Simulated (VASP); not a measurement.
# BN (P6_3/mmc) in VASP: notebook

Runs on BN. Level: PBE. Tasks: single point.

Everything below comes from runs of VASP 6.6.1. Logs are shortened: lines on timing, memory, paths and dates and some standing lists are left out, and cuts for length are marked.

## Step 1: The cell of the first run

Symmetry: P6_3/mmc, No. 194, hexagonal system. The conventional cell has a = 2.512 Å, b = 2.512 Å, c = 8.343 Å, α = 90.00°, β = 90.00°, γ = 120.00°. B (site symmetry -6m2) has 3 N at 1.45 Å within 1.9 Å. Within 1.9 Å of N (site symmetry -6m2) lie 3 B at 1.45 Å.

## Step 2: Single point, PBE

The input, INCAR:

```
SYSTEM = BN
PREC     = Accurate       ! precision mode
ENCUT    = 520            ! plane-wave cutoff, eV
EDIFF    = 1E-7           ! SCF threshold, eV
ISMEAR   = 0              ! smearing method
SIGMA    = 0.01           ! smearing width, eV
LREAL    = Auto         
LASPH    = .True.         ! aspherical terms in the spheres
NELM     = 100            ! most SCF steps
ALGO     = Normal         ! electronic algorithm
ISIF     = 2              ! what is computed and relaxed
LWAVE    = .False.        ! write WAVECAR
LCHARG   = .False.        ! write CHGCAR
GGA      = PE             ! functional
NBANDS   = 166            ! bands
```

The input, KPOINTS:

```
Automatic mesh
0
Gamma
  1 1 1
  0 0 0
```

The input, POSCAR:

```
BN
1.0
    5.0243623083      0.0000000000      8.3431560662
    5.0243623083      0.0000000000     -8.3431560662
   -5.0243623083      8.7024507937      0.0000000000
B N
32 32
Direct
    0.2083333333      0.9583333333      0.1666666667
    0.2083333333      0.9583333333      0.4166666667
    0.2083333333      0.9583333333      0.6666666667
    0.2083333333      0.9583333333      0.9166666667
    0.4583333333      0.2083333333      0.1666666667
    0.4583333333      0.2083333333      0.4166666667
    0.4583333333      0.2083333333      0.6666666667
    0.4583333333      0.2083333333      0.9166666667
    0.7083333333      0.4583333333      0.1666666667
    0.7083333333      0.4583333333      0.4166666667
    0.7083333333      0.4583333333      0.6666666667
    0.7083333333      0.4583333333      0.9166666667
    0.9583333333      0.7083333333      0.1666666667
    0.9583333333      0.7083333333      0.4166666667
    0.9583333333      0.7083333333      0.6666666667
    0.9583333333      0.7083333333      0.9166666667
    0.5416666667      0.7916666667      0.0833333333
    0.5416666667      0.7916666667      0.3333333333
    0.5416666667      0.7916666667      0.5833333333
    0.5416666667      0.7916666667      0.8333333333
    0.7916666667      0.0416666667      0.0833333333
    0.7916666667      0.0416666667      0.3333333333
    0.7916666667      0.0416666667      0.5833333333
    0.7916666667      0.0416666667      0.8333333333
    0.0416666667      0.2916666667      0.0833333333
    0.0416666667      0.2916666667      0.3333333333
    0.0416666667      0.2916666667      0.5833333333
    0.0416666667      0.2916666667      0.8333333333
    0.2916666667      0.5416666667      0.0833333333
    0.2916666667      0.5416666667      0.3333333333
    0.2916666667      0.5416666667      0.5833333333
    0.2916666667      0.5416666667      0.8333333333
    0.4583333333      0.7083333333      0.1666666667
    0.4583333333      0.7083333333      0.4166666667
    0.4583333333      0.7083333333      0.6666666667
    0.4583333333      0.7083333333      0.9166666667
    0.7083333333      0.9583333333      0.1666666667
    0.7083333333      0.9583333333      0.4166666667
    0.7083333333      0.9583333333      0.6666666667
    0.7083333333      0.9583333333      0.9166666667
    0.9583333333      0.2083333333      0.1666666667
    0.9583333333      0.2083333333      0.4166666667
    0.9583333333      0.2083333333      0.6666666667
    0.9583333333      0.2083333333      0.9166666667
    0.2083333333      0.4583333333      0.1666666667
    0.2083333333      0.4583333333      0.4166666667
    0.2083333333      0.4583333333      0.6666666667
    0.2083333333      0.4583333333      0.9166666667
    0.2916666667      0.0416666667      0.0833333333
    0.2916666667      0.0416666667      0.3333333333
    0.2916666667      0.0416666667      0.5833333333
    0.2916666667      0.0416666667      0.8333333333
    0.5416666667      0.2916666667      0.0833333333
    0.5416666667      0.2916666667      0.3333333333
    0.5416666667      0.2916666667      0.5833333333
    0.5416666667      0.2916666667      0.8333333333
    0.7916666667      0.5416666667      0.0833333333
    0.7916666667      0.5416666667      0.3333333333
    0.7916666667      0.5416666667      0.5833333333
    0.7916666667      0.5416666667      0.8333333333
    0.0416666667      0.7916666667      0.0833333333
    0.0416666667      0.7916666667      0.3333333333
    0.0416666667      0.7916666667      0.5833333333
    0.0416666667      0.7916666667      0.8333333333
```

Potentials or basis: VASP PAW PBE potentials, release 64 (B, N).

Launch:

```sh
cat potpaw_PBE.64/B/POTCAR potpaw_PBE.64/N/POTCAR > POTCAR
mpirun -np 1 vasp_gam > vasp.out
```

OUTCAR:

```text
SYSTEM = BN
   PREC = Accurate
   ENCUT = 520
   EDIFF = 1E-7
   ISMEAR = 0
   LREAL = Auto
   LASPH = .True.
   NELM = 100
   ISIF = 2
   GGA = PE

 ion  position               nearest neighbor table
   1  0.208  0.958  0.167-  61 1.45  50 1.45  49 1.45
   2  0.208  0.958  0.417-  62 1.45  51 1.45  50 1.45
   3  0.208  0.958  0.667-  63 1.45  52 1.45  51 1.45
   4  0.208  0.958  0.917-  64 1.45  49 1.45  52 1.45
   5  0.458  0.208  0.167-  49 1.45  54 1.45  53 1.45
   6  0.458  0.208  0.417-  50 1.45  55 1.45  54 1.45
[... 56 lines left out ...]
  63  0.042  0.792  0.583-   3 1.45  14 1.45  15 1.45
  64  0.042  0.792  0.833-   4 1.45  15 1.45  16 1.45

  LATTYP: Found a face centered orthorhombic cell.
 ALAT       =    10.0487246166
 B/A-ratio  =     1.6605402943
 C/A-ratio  =     1.7320508076

  Lattice vectors:

 A1 = (   0.0000000000,   8.7024507937,  -8.3431560662)
 A2 = (   5.0243623083,   8.7024507937,   0.0000000000)
 A3 = (   5.0243623083,   0.0000000000,  -8.3431560662)

Analysis of symmetry for initial positions (statically):
=====================================================================
 Subroutine PRICEL returns following result:

  LATTYP: Found a hexagonal cell.
 ALAT       =     2.5121811541
 C/A-ratio  =     3.3210805886

  Lattice vectors:

 A1 = (   2.5121811541,   0.0000000000,   0.0000000000)
 A2 = (  -1.2560905771,  -2.1756126984,   0.0000000000)
 A3 = (   0.0000000000,   0.0000000000,  -8.3431560662)

  16 primitive cells build up your supercell.

 Routine SETGRP: Setting up the symmetry group for a
 face centered orthorhombic supercell.

 Subroutine GETGRP returns: Found  8 space group operations
 (whereof  4 operations were pure point group operations)
 out of a pool of  8 trial point group operations.

The static configuration has the point symmetry C_2h.
 The point group associated with its full space group is D_2h.

Analysis of symmetry for dynamics (positions and initial velocities):
=====================================================================
 Subroutine PRICEL returns following result:

  LATTYP: Found a hexagonal cell.
 ALAT       =     2.5121811541
 C/A-ratio  =     3.3210805886

  Lattice vectors:

 A1 = (   2.5121811541,   0.0000000000,   0.0000000000)
 A2 = (  -1.2560905771,  -2.1756126984,   0.0000000000)
 A3 = (   0.0000000000,   0.0000000000,  -8.3431560662)

  16 primitive cells build up your supercell.

 Routine SETGRP: Setting up the symmetry group for a
 face centered orthorhombic supercell.

 Subroutine GETGRP returns: Found  8 space group operations
 (whereof  4 operations were pure point group operations)
 out of a pool of  8 trial point group operations.

The dynamic configuration has the point symmetry C_2h.
 The point group associated with its full space group is D_2h.

 Subroutine INISYM returns: Found  8 space group operations
 (whereof  4 operations are pure point group operations),
 and found    16 'primitive' translations

----------------------------------------------------------------------------------------

                                     Primitive cell

  volume of cell :      45.5998

  direct lattice vectors                    reciprocal lattice vectors
     2.512181154  0.000000000  0.000000000     0.398060466 -0.229820317  0.000000000
    -1.256090577 -2.175612698  0.000000000     0.000000000 -0.459640634  0.000000000
     0.000000000  0.000000000 -8.343156066     0.000000000  0.000000000 -0.119858719

  length of vectors
     2.512181154  2.512181154  8.343156066     0.459640634  0.459640634  0.119858719

  position of ions in fractional coordinates (direct lattice)
     0.666666666  0.333333333  0.750000000
     0.333333334  0.666666667  0.250000000
     0.666666666  0.333333333  0.250000000
     0.333333334  0.666666667  0.750000000

  ion indices of the primitive-cell ions
   primitive index   ion index
                 1           1
                 2          17
                 3          33
                 4          49

----------------------------------------------------------------------------------------

 KPOINTS: Automatic mesh

Automatic generation of k-mesh.
 Grid dimensions read from file:
 generate k-points for:    1    1    1

 Generating k-lattice:

  Cartesian coordinates                     Fractional coordinates (reciprocal lattice)
     0.099515116  0.057455079  0.059929360     1.000000000 -0.000000000  0.000000000
     0.099515116  0.057455079 -0.059929360    -0.000000000  1.000000000  0.000000000
     0.000000000  0.114910158  0.000000000     0.000000000  0.000000000  1.000000000

  Length of vectors
     0.129598891  0.129598891  0.114910158

  Shift w.r.t. Gamma in fractional coordinates (k-lattice)
     0.000000000  0.000000000  0.000000000

 Subroutine IBZKPT returns following result:
 ===========================================

 Found      1 irreducible k-points:

 Following reciprocal coordinates:
            Coordinates               Weight
  0.000000  0.000000  0.000000      1.000000
   k-points           NKPTS =      1   k-points in BZ     NKDIM =      1   number of bands    NBANDS=    166
   number of dos      NEDOS =    301   number of ions     NIONS =     64
   total plane-waves  NPLWV = 414720
   dimension x,y,z NGX =    72 NGY =   72 NGZ =   80
   dimension x,y,z NGXF=   144 NGYF=  144 NGZF=  160
   ions per type =              32  32
   NGX,Y,Z   is equivalent  to a cutoff of  12.29, 12.29, 13.24 a.u.
   NGXF,Y,Z  is equivalent  to a cutoff of  24.58, 24.58, 26.47 a.u.
 SYSTEM =  BN
   PREC   = accura    normal or accurate (medium, high low for compatibility)
   ISTART =      0    job   : 0-new  1-cont  2-samecut
   ICHARG =      2    charge: 1-file 2-atom 10-const
   ISPIN  =      1    spin polarized calculation?
   LNONCOLLINEAR =      F non collinear calculations
   LSORBIT =      F    spin-orbit coupling
   LASPH  =      T    aspherical Exc in radial PAW
   ENCUT  =  520.0 eV  38.22 Ry    6.18 a.u.  18.11 18.11 18.68*2*pi/ulx,y,z
   NELM   =    100;   NELMIN=  2; NELMDL= -5     # of ELM steps
   EDIFF  = 0.1E-06   stopping-criterion for ELM
   LREAL  =      T    real-space projection
   EDIFFG = 0.1E-05   stopping-criterion for IOM
   NSW    =      0    number of steps for IOM
   IBRION =     -1    ionic relax: 0-MD 1-quasi-New 2-CG
   NFREE  =      0    steps in history (QN), initial steepest desc. (CG)
   ISIF   =      2    stress and relaxation
   ISYM   =      2    0-nonsym 1-usesym 2-fastsym
   POTIM  = 0.5000    time-step for ionic-motion
   TEBEG  =    0.0;   TEEND  =   0.0 temperature during run
   PSTRESS=    0.0 pullay stress
   NELECT =     256.0000    total number of electrons
   NUPDOWN=      -1.0000    fix difference up-down
   EMIN   =  10.00;   EMAX   =-10.00  energy-range for DOS
   EFERMI =   0.00;   METHOD = LEGACY
   ISMEAR =     0;   SIGMA  =   0.01  broadening in eV -4-tet -1-fermi 0-gaus
   EFERMI_NEDOS =   21; number of points for ismear=-14 and -15
   IALGO  =     38    algorithm
   IMIX   =      4    mixing-type and parameters
     AMIX     =   0.40;   BMIX     =  1.00
     AMIX_MAG =   1.60;   BMIX_MAG =  1.00
  volume/ion in A,a.u.               =      11.40        76.93
  Fermi-wavevector in a.u.,A,eV,Ry     =   1.154677  2.182023 18.140362  1.333279
  Thomas-Fermi vector in A             =   2.291312
   LORBIT       =      0    0 simple, 1 ext, 2 COOP (PROOUT), +10 PAW based schemes
   GGA     = PE    functional components
   LHFCALC =     F    Hartree Fock is set to
   AEXX    =    0.0000 exact exchange contribution
   IVDW    =     0    specifies the selected vdW correction
   LEPSILON=     F    determine dielectric tensor
   LRPA    =     F    only Hartree local field effects (RPA)
 non-spin polarized calculation
 Gauss-broadening in eV      SIGMA  =   0.01
  energy-cutoff  :      520.00
  volume of cell :      729.60
 maximum number of plane-waves:      9863
   NGX = 37   NGY = 37   NGZ = 37

 number of electron     256.0000058 magnetization

 Free energy of the ion-electron system (eV)
  ---------------------------------------------------
  ext. energy  EPLUGINS =         0.00000000
  ---------------------------------------------------
  free energy    TOTEN  =      -562.80237844 eV

  energy without entropy =     -562.80237844  energy(sigma->0) =     -562.80237844

 E-fermi :  -0.1100     XC(G=0):  -8.5801

 val. band max:       -0.1794292287   @ k =   0.0000   0.0000   0.0000
 cond. band min:       4.9993089224   @ k =   0.0000   0.0000   0.0000
 fundamental gap:      5.1787381510
 Fermi energy:        -0.1100099580

 k-point     1 :       0.0000    0.0000    0.0000
  band No.  band energies     occupation
      1     -17.0261      2.00000
      2     -16.9851      2.00000
      3     -15.8777      2.00000
      4     -15.8777      2.00000
      5     -15.8610      2.00000
      6     -15.8610      2.00000
[... 132 lines left out ...]
    139       6.2961      0.00000
    140       6.2961      0.00000
 [bands above 140 left out]

------------------------ aborting loop because EDIFF is reached ----------------------------------------

  FORCE on cell =-STRESS in cart. coord.  units (eV):
  Direction    XX          YY          ZZ          XY          YZ          ZX
  --------------------------------------------------------------------------------------
  -------------------------------------------------------------------------------------
  Total       -0.1929036      0.0633356     -0.6404677      0.0000000      0.0000000      0.0000000
  in kB       -0.4236119      0.1390835     -1.4064521      0.0000000      0.0000000      0.0000000
  external PRESSURE =      -0.5636601 kB  Pullay stress =       0.0000000 kB

 VOLUME and BASIS-vectors are now :
 -----------------------------------------------------------------------------
  energy-cutoff  :      520.00
  volume of cell :      729.60
      direct lattice vectors                 reciprocal lattice vectors
     5.024362308  0.000000000  8.343156066     0.099515116  0.057455079  0.059929360
     5.024362308  0.000000000 -8.343156066     0.099515116  0.057455079 -0.059929360
    -5.024362308  8.702450794  0.000000000     0.000000000  0.114910158  0.000000000

 POSITION                                       TOTAL-FORCE (eV/Angst)
 -----------------------------------------------------------------------------------
      5.02436      1.45041     -6.25737        -0.000000     -0.001428      0.000000
      3.76827      3.62602     -6.25737        -0.000000     -0.001428      0.000000
      2.51218      5.80163     -6.25737        -0.000000     -0.001428      0.000000
      1.25609      7.97725     -6.25737        -0.000000     -0.001428      0.000000
      2.51218      1.45041      2.08579        -0.000000     -0.001428      0.000000
      1.25609      3.62602      2.08579        -0.000000     -0.001428      0.000000
[... 56 lines left out ...]
      1.25609      5.07643     -6.25737        -0.000000      0.002436      0.000000
      0.00000      7.25204     -6.25737        -0.000000      0.002436      0.000000
 -----------------------------------------------------------------------------------
    total drift:                               -0.000001     -0.000001     -0.000006

  FREE ENERGIE OF THE ION-ELECTRON SYSTEM (eV)
  ---------------------------------------------------
  free  energy   TOTEN  =      -562.8023784444 eV

  energy  without entropy=     -562.8023784444  energy(sigma->0) =     -562.80237844
```

Wall time 2.5 min (1 thread of AMD EPYC 9R45 (Zen 5), shared host); peak memory 0.75 GiB.

Results:

- Free energy: -562.8024 eV
- Pressure: -0.1 GPa
- Band gap on the k mesh: 5.18 eV

Forces on the atoms (eV/Å):
```
B    0.000 -0.001  0.000
B    0.000 -0.001  0.000
B    0.000 -0.001  0.000
B    0.000 -0.001  0.000
B    0.000 -0.001  0.000
B    0.000 -0.001  0.000
B    0.000 -0.001  0.000
B    0.000 -0.001  0.000
B    0.000 -0.001  0.000
B    0.000 -0.001  0.000
B    0.000 -0.001  0.000
B    0.000 -0.001  0.000
B    0.000 -0.001  0.000
B    0.000 -0.001  0.000
B    0.000 -0.001  0.000
B    0.000 -0.001  0.000
B    0.000  0.001  0.000
B    0.000  0.001  0.000
B    0.000  0.001  0.000
B    0.000  0.001  0.000
B    0.000  0.001  0.000
B    0.000  0.001  0.000
B    0.000  0.001  0.000
B    0.000  0.001  0.000
B    0.000  0.001  0.000
B    0.000  0.001  0.000
B    0.000  0.001  0.000
B    0.000  0.001  0.000
B    0.000  0.001  0.000
B    0.000  0.001  0.000
B    0.000  0.001  0.000
B    0.000  0.001  0.000
N    0.000 -0.002  0.000
N    0.000 -0.002  0.000
N    0.000 -0.002  0.000
N    0.000 -0.002  0.000
N    0.000 -0.002  0.000
N    0.000 -0.002  0.000
N    0.000 -0.002  0.000
N    0.000 -0.002  0.000
N    0.000 -0.002  0.000
N    0.000 -0.002  0.000
N    0.000 -0.002  0.000
N    0.000 -0.002  0.000
N    0.000 -0.002  0.000
N    0.000 -0.002  0.000
N    0.000 -0.002  0.000
N    0.000 -0.002  0.000
N    0.000  0.002  0.000
N    0.000  0.002  0.000
N    0.000  0.002  0.000
N    0.000  0.002  0.000
N    0.000  0.002  0.000
N    0.000  0.002  0.000
N    0.000  0.002  0.000
N    0.000  0.002  0.000
N    0.000  0.002  0.000
N    0.000  0.002  0.000
N    0.000  0.002  0.000
N    0.000  0.002  0.000
N    0.000  0.002  0.000
N    0.000  0.002  0.000
N    0.000  0.002  0.000
N    0.000  0.002  0.000
```

Levels at points of the mesh, in eV from the valence-band top:
| k point | band 124 | band 125 | band 126 | band 127 | band 128 | band 129 | band 130 | band 131 | band 132 | band 133 |
| --- | --- | --- | --- | --- | --- | --- | --- | --- | --- | --- |
| (0.00, 0.00, 0.00) | -0.16 | -0.16 | 0.00 | 0.00 | 0.00 | 5.18 | 5.36 | 5.36 | 5.36 | 5.80 |

Caveat: the k points lie up to 0.81 Å⁻¹ apart.

[end of part 1 of 2]
